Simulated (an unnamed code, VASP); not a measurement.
Two plane-wave programs on RuBrCl

Contents of INCAR:

```
  PREC = Accurate
  ENCUT = 520
  EDIFF = 1E-6
  ISMEAR = -1
  SIGMA = 0.02
  LREAL = F
  LASPH = T
  NELM = 60
  ALGO = Normal
  ISIF = 2
  LWAVE = F
  LCHARG = T
  LDIPOL = T
  IDIPOL = 3
  DIPOL = 0.5 0.5 0.300
  GGA = PE
  LELF = T
  LVHAR = T
  LVACPOTAV = T
  NBANDS = 21
```

KPOINTS

```
Automatic mesh
0
Gamma
  12 12 1
```

Contents of POSCAR:

```
RuBrCl
1.0
    3.6616474720      0.0000000000      0.0000000000
   -1.8308237360      3.1710797305      0.0000000000
    0.0000000000      0.0000000000     29.9556252544
Ru Cl Br
1 1 1
Direct
    0.0000000000      0.0000000000      0.3014584007
    0.3333333333      0.6666666667      0.3431505609
    0.6666666667      0.3333333333      0.2567242528
```

Input for the unnamed code:

```yaml
crystal:
  lattice:
    - [3.661647472, 0.0, 0.0]
    - [-1.830823736, 3.1710797305, 0.0]
    - [0.0, 0.0, 29.9556252544]
  atoms:
    - { symbol: Ru, position: [0.0, 0.0, 0.3014584007] }
    - { symbol: Cl, position: [0.3333333333, 0.6666666667, 0.3431505609] }
    - { symbol: Br, position: [0.6666666667, 0.3333333333, 0.2567242528] }
  periodic: [true, true, false]
kpoints:
  mp_grid: { grid: [12, 12, 1] }
  band_path:
    path:
      - [0, 0, 0]
      - [0.5, 0, 0]
      - [0.3333333333333, 0.3333333333333, 0]
      - [0, 0, 0]
    npoints: 10
hamiltonian:
  xc: pbe
scf:
  occupations: { method: fermi_dirac, width: 0.02 }
  n_extra_bands: 4
output:
  forces: true
  stress: true
  eigenvalues: true
```

Alike in both runs: task single point; functional PBE; k mesh 12 × 12 × 1; occupations fermi-dirac, width 0.02 eV; no spin polarisation.

|  | VASP | unnamed code |
| --- | --- | --- |
| version | VASP 6.6.1 | unnamed code |
| potentials or method | VASP PAW PBE potentials, release 64 (Ru_pv, Cl, Br) | plane waves, PAW |
| plane-wave cutoff (eV) | 520 | 420 |
| valence electrons in the cell | 28 | 30 |

```csv
,VASP,unnamed code,unnamed code less VASP
gap on the k mesh at the Fermi level (eV),1.15,1.15,-0.001
rms of the force components (eV/Å),0.057,0.059,+0.0018
```

Atom by atom the forces differ by 0.002 eV/Å (rms over components). VASP's potentials hold 28 valence electrons a cell and the unnamed code's 30, so a difference there can come from the potentials and not from the codes.

Cost of the runs:

|  | unnamed code | VASP |
| --- | --- | --- |
| wall time | 6.4 s | not given |
| run on | 4 threads | 1 core |
| processor | Arm Neoverse V2 | virtual AMD Turin |
| launch command | `dft run input.yaml --threads 4 --pin off --max-ram 5529MiB --backend cpu --events-out ev --progress --plain --runs-dir out` | `mpirun -np 1 vasp_std > vasp.out` |

Each time is that of a single run on a host shared with other jobs, which can slow it. A run may also have computed things that aren't shown. The unnamed code was a development build. These times show the scale of the cost.
